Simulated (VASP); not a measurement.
Input of a VASP 6.6.1 run:

INCAR

```
ALGO = Normal
EDIFF = 1E-7
EDIFFG = -0.02
ENCUT = 600
GGA = PS
IBRION = 2
ISIF = 3
ISMEAR = -1
LASPH = T
LCHARG = F
LREAL = F
LWAVE = F
NELM = 60
NSW = 80
PREC = Accurate
PSTRESS = 200.0
SIGMA = 0.05
```

The input KPOINTS:

```
k-points
0
Gamma
  7 7 6
```

File POSCAR:

```
SnO
1.0
    3.8136952200      0.0000000000      0.0000000000
    0.0000000000      3.8136952200      0.0000000000
    0.0000000000      0.0000000000      4.8869133000
Sn O
2 2
Direct
    0.5000000000      0.0000000000      0.7646261400
    0.0000000000      0.5000000000      0.2353738600
    0.0000000000      0.0000000000      0.0000000000
    0.5000000000      0.5000000000      0.0000000000
```

Potentials or basis: VASP PAW PBE potentials, release 64 (Sn_d, O).

The run is started by

```console
$ cat potpaw_PBE.64/Sn_d/POTCAR potpaw_PBE.64/O/POTCAR > POTCAR
$ mpirun -np 1 vasp_std > vasp.out
```

Q: Predict the band gap on the k mesh.

A: Zero (bands 20 and 21 overlap by 1.41 eV).

Q: What does it give for the relaxed volume?

A: 13.46 Å³/atom.

Q: What does it give for the space group after relaxing (to 0.1 Å)?

A: P4/nmm (No. 129).

Q: Predict the relaxed cell.

A: a = 3.611 Å, b = 3.611 Å, c = 4.128 Å, α = 90.00°, β = 90.00°, γ = 90.00°.

Forces on the atoms (eV/Å):
```
Sn   0.000  0.000 -0.013
Sn   0.000  0.000  0.013
O    0.000  0.000  0.000
O    0.000  0.000  0.000
```

Caveat: the cell is relaxed towards a set pressure, so the run minimises the enthalpy, not the energy; the volume moved by over 15 % at a fixed basis, so the end points are rough; the PAW data sets were made with another functional, which shifts forces and pressure a little; spin-orbit coupling is left out, which moves the levels of the heavy elements.

Run time: the PBEsol cell relaxation behind this (4 atoms in its input) needed 5.6 min (wall time) on one MPI rank of Intel Xeon 6975P-C (Granite Rapids). The host was shared with other jobs.
